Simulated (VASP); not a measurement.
# BeZn9Cd2S12 in VASP: further runs

The runs below take BeZn9Cd2S12 through single point, relaxation of cell and atoms, with PBE.

All numbers are computed with VASP 6.6.1; they aren't measurements. Logs are shortened: lines on timing, memory, paths and dates and some standing lists are left out, and cuts for length are marked.

## 1. The cell of the first run

The typed cell holds 24 atoms: a = 7.739 Å, b = 7.739 Å, c = 9.484 Å, α = 90.05°, β = 89.95°, γ = 119.96°.

## 2. Single point, PBE

INCAR reads:

```
PREC = Accurate
ENCUT = 520
EDIFF = 1E-6
ISMEAR = 0
SIGMA = 0.1
LREAL = Auto
LASPH = T
NELM = 60
ALGO = Normal
ISIF = 2
LWAVE = F
LCHARG = F
GGA = PE
ISYM = 0
NBANDS = 121
LUSENCCL = F
```

KPOINTS reads:

```
Automatic mesh
0
Gamma
  3 3 2
```

POSCAR reads:

```
BeZn9Cd2S12
1.0
   -5.4755772501     -5.4695862908      0.0001297360
   -0.0001418851      5.4695985886      5.4755709100
   -5.4775682836      5.4716926814     -5.4775377674
Be S Zn Cd
1 12 9 2
Direct
    0.3320839825      0.6654124123      0.6670982627
    0.3440167789      0.1709556771      0.9134070839
    0.8265380969      0.1709706128      0.9133928907
    0.6656080827      0.3318415370      0.5896564202
    0.1770519550      0.3543331786      0.5924718073
    0.4883158411      0.5092169221      0.2391569775
    0.0197703379      0.5088446614      0.2393403870
    0.3323654155      0.6651481986      0.8923646238
    0.8265637940      0.6535011740      0.9134033457
    0.6431869812      0.8204694241      0.5924775598
    0.1769037488      0.8205697889      0.5924680918
    0.4886783795      0.9777250176      0.2393373021
    0.9991435596      0.9984003879      0.2830672508
    0.4951633415      0.9910574936      0.9901176155
    0.8323526000      0.1652105559      0.6662651009
    0.3315033667      0.1649406814      0.6662033045
    0.1699800220      0.3410402952      0.3429331343
    0.4952280506      0.5023031728      0.9899250905
    0.0064227839      0.5023335382      0.9901190408
    0.8324666391      0.6659200763      0.6661938653
    0.6564930950      0.8275376611      0.3429621658
    0.1703648817      0.8271635871      0.3428278081
    0.9990486372      0.9984727410      0.0173940901
    0.6653373627      0.3321534034      0.3235290560
```

Potentials or basis: VASP PAW PBE potentials, release 64 (Be, S, Zn, Cd).

Run with:

```
> cat potpaw_PBE.64/Be/POTCAR potpaw_PBE.64/S/POTCAR potpaw_PBE.64/Zn/POTCAR potpaw_PBE.64/Cd/POTCAR > POTCAR
> mpirun -np 1 vasp_std > vasp.out
```

OUTCAR:

```text
PREC = Accurate
   ENCUT = 520
   EDIFF = 1E-6
   ISMEAR = 0
   LREAL = Auto
   LASPH = T
   NELM = 60
   ISIF = 2
   GGA = PE
   ISYM = 0

 ion  position               nearest neighbor table
   1  0.332  0.665  0.667-   8 2.14  11 2.20   5 2.20  10 2.20
   2  0.344  0.171  0.913-  14 2.34  18 2.34  16 2.35  23 2.51
   3  0.827  0.171  0.913-  19 2.34  14 2.34  15 2.34  23 2.51
   4  0.666  0.332  0.590-  15 2.35  20 2.35  16 2.35  24 2.52
   5  0.177  0.354  0.592-   1 2.20  17 2.37  16 2.41  15 2.42
   6  0.488  0.509  0.239-  17 2.35  21 2.35  18 2.37  24 2.50
[... 16 lines left out ...]
  23  0.999  0.998  0.017-   2 2.51   9 2.51   3 2.51  13 2.52
  24  0.665  0.332  0.324-   6 2.50  12 2.51   7 2.51   4 2.52

IMPORTANT INFORMATION: All symmetrisations will be switched off!
NOSYMM: (Re-)initialisation of all symmetry stuff for point group C_1.

----------------------------------------------------------------------------------------

                                     Primitive cell

  volume of cell :     492.1562

  direct lattice vectors                    reciprocal lattice vectors
    -5.475577250 -5.469586291  0.000129736    -0.121751143 -0.060943241  0.060873614
    -0.000141885  5.469598589  5.475570910    -0.060873273  0.060942836  0.121751416
    -5.477568284  5.471692681 -5.477537767    -0.060854298  0.060919510 -0.060854640

  length of vectors
     7.739400521  7.739404727  9.484017877     0.149140927  0.149140846  0.105440597

  position of ions in fractional coordinates (direct lattice)
     0.332083983  0.665412412  0.667098263
     0.344016779  0.170955677  0.913407084
     0.826538097  0.170970613  0.913392891
     0.665608083  0.331841537  0.589656420
     0.177051955  0.354333179  0.592471807
     0.488315841  0.509216922  0.239156978
[... 16 lines left out ...]
     0.999048637  0.998472741  0.017394090
     0.665337363  0.332153403  0.323529056

  ion indices of the primitive-cell ions
   primitive index   ion index
                 1           1
                 2           2
                 3           3
                 4           4
                 5           5
                 6           6
[... 16 lines left out ...]
                23          23
                24          24

----------------------------------------------------------------------------------------

 KPOINTS: Automatic mesh

[... 55 lines left out ...]
   NSW    =      0    number of steps for IOM
   IBRION =     -1    ionic relax: 0-MD 1-quasi-New 2-CG
   NFREE  =      0    steps in history (QN), initial steepest desc. (CG)
   ISIF   =      2    stress and relaxation
   ISYM   =      0    0-nonsym 1-usesym 2-fastsym
   POTIM  = 0.5000    time-step for ionic-motion
   TEBEG  =    0.0;   TEEND  =   0.0 temperature during run
   PSTRESS=    0.0 pullay stress
   NELECT =     206.0000    total number of electrons
   NUPDOWN=      -1.0000    fix difference up-down
   EMIN   =  10.00;   EMAX   =-10.00  energy-range for DOS
   EFERMI =   0.00;   METHOD = LEGACY
   ISMEAR =     0;   SIGMA  =   0.10  broadening in eV -4-tet -1-fermi 0-gaus
   EFERMI_NEDOS =   21; number of points for ismear=-14 and -15
   IALGO  =     38    algorithm
   IMIX   =      4    mixing-type and parameters
     AMIX     =   0.40;   BMIX     =  1.00
     AMIX_MAG =   1.60;   BMIX_MAG =  1.00
  volume/ion in A,a.u.               =      20.51       138.38
  Fermi-wavevector in a.u.,A,eV,Ry     =   1.224606  2.314169 20.404100  1.499659
  Thomas-Fermi vector in A             =   2.359674
   LORBIT       =      0    0 simple, 1 ext, 2 COOP (PROOUT), +10 PAW based schemes
   GGA     = PE    functional components
   LHFCALC =     F    Hartree Fock is set to
   AEXX    =    0.0000 exact exchange contribution
   IVDW    =     0    specifies the selected vdW correction
   LEPSILON=     F    determine dielectric tensor
   LRPA    =     F    only Hartree local field effects (RPA)
 non-spin polarized calculation
 Gauss-broadening in eV      SIGMA  =   0.10
  energy-cutoff  :      520.00
  volume of cell :      492.16
 maximum number of plane-waves:     13302
 NGX is ok and might be reduce to    60
   NGX = 29   NGY = 29   NGZ = 35

 number of electron     206.0000008 magnetization

 Free energy of the ion-electron system (eV)
  ---------------------------------------------------
  ext. energy  EPLUGINS =         0.00000000
  ---------------------------------------------------
  free energy    TOTEN  =       -83.34941588 eV

  energy without entropy =      -83.34941588  energy(sigma->0) =      -83.34941588

 E-fermi :   2.4149     XC(G=0):  -9.4679

 val. band max:        1.9343477716   @ k =   0.0000   0.0000   0.0000
 cond. band min:       3.8543180200   @ k =   0.0000   0.0000   0.0000
 fundamental gap:      1.9199702484
 Fermi energy:         2.4149133165

 k-point     1 :       0.0000    0.0000    0.0000
  band No.  band energies     occupation
      1     -10.9962      2.00000
      2     -10.4321      2.00000
      3     -10.3397      2.00000
      4     -10.1314      2.00000
      5     -10.1032      2.00000
      6     -10.0992      2.00000
[... 1169 lines left out ...]
    114       6.7937      0.00000
    115       6.8162      0.00000
 [bands above 115 left out]

------------------------ aborting loop because EDIFF is reached ----------------------------------------

  FORCE on cell =-STRESS in cart. coord.  units (eV):
  Direction    XX          YY          ZZ          XY          YZ          ZX
  --------------------------------------------------------------------------------------
  -------------------------------------------------------------------------------------
  Total        0.6458803      0.7775113      0.6429801      0.0782518      0.0781366      0.0377177
  in kB        2.1026146      2.5311295      2.0931734      0.2547429      0.2543677      0.1227872
  external PRESSURE =       2.2423058 kB  Pullay stress =       0.0000000 kB

 VOLUME and BASIS-vectors are now :
 -----------------------------------------------------------------------------
  energy-cutoff  :      520.00
  volume of cell :      492.16
      direct lattice vectors                 reciprocal lattice vectors
    -5.475577250 -5.469586291  0.000129736    -0.121751143 -0.060943241  0.060873614
    -0.000141885  5.469598589  5.475570910    -0.060873273  0.060942836  0.121751416
    -5.477568284  5.471692681 -5.477537767    -0.060854298  0.060919510 -0.060854640

 POSITION                                       TOTAL-FORCE (eV/Angst)
 -----------------------------------------------------------------------------------
     -5.47252      5.47333     -0.01050        -0.017128     -0.005443     -0.017704
     -6.88696      4.05131     -4.06710        -0.001668     -0.010253      0.020698
     -9.52897      1.41212     -4.06688         0.011953      0.010423      0.012218
     -6.87452      1.40086     -1.41276        -0.005097      0.020425     -0.005394
     -4.21482      4.21148     -1.30509         0.013293      0.013708      0.006820
     -3.98388      1.42292      1.47833         0.017981      0.012304      0.018206
[... 16 lines left out ...]
     -5.56579      0.09204      5.37206        -0.001059      0.005430     -0.002356
     -5.41531     -0.05212      0.04667        -0.004437     -0.000930     -0.003816
 -----------------------------------------------------------------------------------
    total drift:                               -0.008389      0.003090     -0.001420

  FREE ENERGIE OF THE ION-ELECTRON SYSTEM (eV)
  ---------------------------------------------------
  free  energy   TOTEN  =       -83.3494158775 eV

  energy  without entropy=      -83.3494158775  energy(sigma->0) =      -83.34941588
```

Wall time 56 s (1 × NVIDIA H100 80GB with 1 thread of AMD EPYC 7R13 (Zen 3), shared host); peak memory 1.7 GiB.

Results:

* Free energy: -83.3494 eV
* Pressure: 0.2 GPa
* Largest force: 0.030 eV/Å
* Band gap on the k mesh: 1.92 eV

Forces on the atoms (eV/Å):
```
Be  -0.017 -0.005 -0.018
S   -0.002 -0.010  0.021
S    0.012  0.010  0.012
S   -0.005  0.020 -0.005
S    0.013  0.014  0.007
S    0.018  0.012  0.018
S   -0.006 -0.017  0.024
S    0.017 -0.003  0.015
S    0.019 -0.009 -0.002
S    0.008  0.016  0.011
S    0.006  0.000  0.004
S    0.023 -0.016 -0.005
S   -0.005  0.020 -0.007
Zn  -0.011 -0.003 -0.009
Zn  -0.009 -0.019 -0.009
Zn  -0.008 -0.005 -0.004
Zn  -0.011 -0.004 -0.004
Zn  -0.010  0.006 -0.010
Zn  -0.010 -0.004 -0.011
Zn  -0.006 -0.006 -0.006
Zn  -0.003 -0.004 -0.009
Zn  -0.008  0.002 -0.007
Cd  -0.001  0.005 -0.002
Cd  -0.004 -0.001 -0.004
```

## 3. Single point, PBE

INCAR reads:

```
ALGO = Normal
EDIFF = 1E-7
ENCUT = 520
GGA = PE
ISIF = 2
ISMEAR = 0
LASPH = T
LCHARG = F
LREAL = Auto
LUSENCCL = F
LWAVE = F
NBANDS = 121
NELM = 60
PREC = Accurate
SIGMA = 0.02
```

KPOINTS reads:

```
k-points
0
Gamma
  4 4 3
```

Edit POSCAR of step 2 so:

```diff
@@ -2,5 +2,5 @@
 1.0
-   -5.4755772501     -5.4695862908      0.0001297360
-   -0.0001418851      5.4695985886      5.4755709100
-   -5.4775682836      5.4716926814     -5.4775377674
+   -5.4755770000     -5.4695860000      0.0001300000
+   -0.0001420000      5.4695990000      5.4755710000
+   -5.4775680000      5.4716930000     -5.4775380000
 Be S Zn Cd
```

Potentials or basis: VASP PAW PBE potentials, release 64 (Be, S, Zn, Cd).

Run with:

```
> cat potpaw_PBE.64/Be/POTCAR potpaw_PBE.64/S/POTCAR potpaw_PBE.64/Zn/POTCAR potpaw_PBE.64/Cd/POTCAR > POTCAR
> mpirun -np 1 vasp_std > vasp.out
```

OUTCAR:

```text
EDIFF = 1E-7
   ENCUT = 520
   GGA = PE
   ISIF = 2
   ISMEAR = 0
   LASPH = T
   LREAL = Auto
   NELM = 60
   PREC = Accurate

 ion  position               nearest neighbor table
   1  0.332  0.665  0.667-   8 2.14  11 2.20   5 2.20  10 2.20
   2  0.344  0.171  0.913-  14 2.34  18 2.34  16 2.35  23 2.51
   3  0.827  0.171  0.913-  19 2.34  14 2.34  15 2.34  23 2.51
   4  0.666  0.332  0.590-  15 2.35  20 2.35  16 2.35  24 2.52
   5  0.177  0.354  0.592-   1 2.20  17 2.37  16 2.41  15 2.42
   6  0.488  0.509  0.239-  17 2.35  21 2.35  18 2.37  24 2.50
[... 3099 lines left out ...]
  Total        0.5551638      0.6866523      0.5522768      0.0419928      0.0418836      0.0740259
  in kB        1.8072939      2.2353447      1.7978956      0.1367044      0.1363490      0.2409857
  external PRESSURE =       1.9468447 kB  Pullay stress =       0.0000000 kB

 VOLUME and BASIS-vectors are now :
 -----------------------------------------------------------------------------
  energy-cutoff  :      520.00
  volume of cell :      492.16
      direct lattice vectors                 reciprocal lattice vectors
    -5.475577000 -5.469586000  0.000130000    -0.121751152 -0.060943238  0.060873612
    -0.000142000  5.469599000  5.475571000    -0.060873267  0.060942837  0.121751407
    -5.477568000  5.471693000 -5.477538000    -0.060854297  0.060919506 -0.060854642

 POSITION                                       TOTAL-FORCE (eV/Angst)
 -----------------------------------------------------------------------------------
     -5.47252      5.47333     -0.01050        -0.015923     -0.006648     -0.016498
     -6.88696      4.05131     -4.06710        -0.002365     -0.009858      0.020313
     -9.52897      1.41212     -4.06688         0.011553      0.011112      0.011821
     -6.87452      1.40086     -1.41276        -0.005423      0.020759     -0.005720
     -4.21482      4.21148     -1.30509         0.012518      0.014487      0.006996
     -3.98388      1.42292      1.47833         0.017172      0.014331      0.017415
[... 16 lines left out ...]
     -5.56579      0.09204      5.37206        -0.000693      0.005063     -0.001989
     -5.41531     -0.05212      0.04667        -0.003936     -0.001434     -0.003314
 -----------------------------------------------------------------------------------
    total drift:                               -0.008337      0.003064     -0.001391

  FREE ENERGIE OF THE ION-ELECTRON SYSTEM (eV)
  ---------------------------------------------------
  free  energy   TOTEN  =       -83.3674227282 eV

  energy  without entropy=      -83.3674227282  energy(sigma->0) =      -83.36742273
```

stdout:

```text
Offloading initialized ...    1 GPUs detected
 POSCAR found type information on POSCAR BeS ZnCd
 POSCAR found :  4 types and      24 ions
 scaLAPACK will be used selectively (only on CPU)
 LDA part: xc-table for (Slater+PW92), standard interpolation
 POSCAR, INCAR and KPOINTS ok, starting setup
 FFT: planning ... GRIDC
 FFT: planning ... GRID_SOFT
 FFT: planning ... GRID
 WAVECAR not read
 entering main loop
```

Run time: 2.7 min. Hardware: 1 × NVIDIA H100 80GB with 1 thread of AMD EPYC 7R13 (Zen 3), shared host; peak memory 2.1 GiB.

Results:

```yaml
Free_energy: -83.3674 eV
Pressure: 0.2 GPa
Largest_force: 0.029 eV/Å
Band_gap_on_the_k_mesh: 1.92 eV
```

Forces in eV/Å, atoms in the order of the input:
```
Be  -0.016 -0.007 -0.016
S   -0.002 -0.010  0.020
S    0.012  0.011  0.012
S   -0.005  0.021 -0.006
S    0.013  0.014  0.007
S    0.017  0.014  0.017
S   -0.008 -0.016  0.023
S    0.015  0.000  0.013
S    0.019 -0.009 -0.002
S    0.008  0.017  0.011
S    0.005  0.000  0.003
S    0.023 -0.015 -0.007
S   -0.004  0.019 -0.006
Zn  -0.010 -0.004 -0.009
Zn  -0.009 -0.019 -0.008
Zn  -0.007 -0.006 -0.003
Zn  -0.010 -0.005 -0.003
Zn  -0.009  0.006 -0.009
Zn  -0.009 -0.004 -0.010
Zn  -0.006 -0.006 -0.006
Zn  -0.003 -0.005 -0.009
Zn  -0.008  0.001 -0.006
Cd  -0.001  0.005 -0.002
Cd  -0.004 -0.001 -0.003
```

(Continued in part 2 of 2.)
